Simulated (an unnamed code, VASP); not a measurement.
Two plane-wave programs on Yb

```
CELL_PARAMETERS angstrom
0.00000 2.60966 2.60966
2.60966 0.00000 2.60966
2.60966 2.60966 0.00000
ATOMIC_POSITIONS crystal
Yb 0.00000 0.00000 0.00000
```

Alike in both runs: task single point; functional r2SCAN; k mesh 10 × 10 × 10; occupations gaussian, width 0.6 eV; no spin polarisation.

|  | VASP | unnamed code |
| --- | --- | --- |
| version | VASP 6.6.1 | unnamed code |
| potentials or method | VASP PAW PBE potentials, release 64 (Yb) | plane waves (500 eV) with PAW, scalar-relativistic |
| plane-wave cutoff (eV) | 520 | 500 |
| valence electrons in the cell | 24 | 24 |

The unnamed code gave:

```
pressure (GPa) : 0.1
```

Question: Estimate VASP's values.

Answer: Pressure (GPa): -0.1.

VASP's potentials were made for PBE, not for r2SCAN. The functional is the same, so the differences come from potentials, cutoffs and numerics.

Neither program's run includes spin-orbit coupling.

Run times:

- unnamed code: 3.1 s of wall time on 2 threads of an Arm Neoverse V2, started by `dft run input.yaml --threads 2 --pin off --max-ram 5120MiB --backend cpu --events-out ev --progress --plain --runs-dir out`.

Each run was timed once on a shared host, so it is rough. A time includes anything else that the run computed. The unnamed code was a development build.
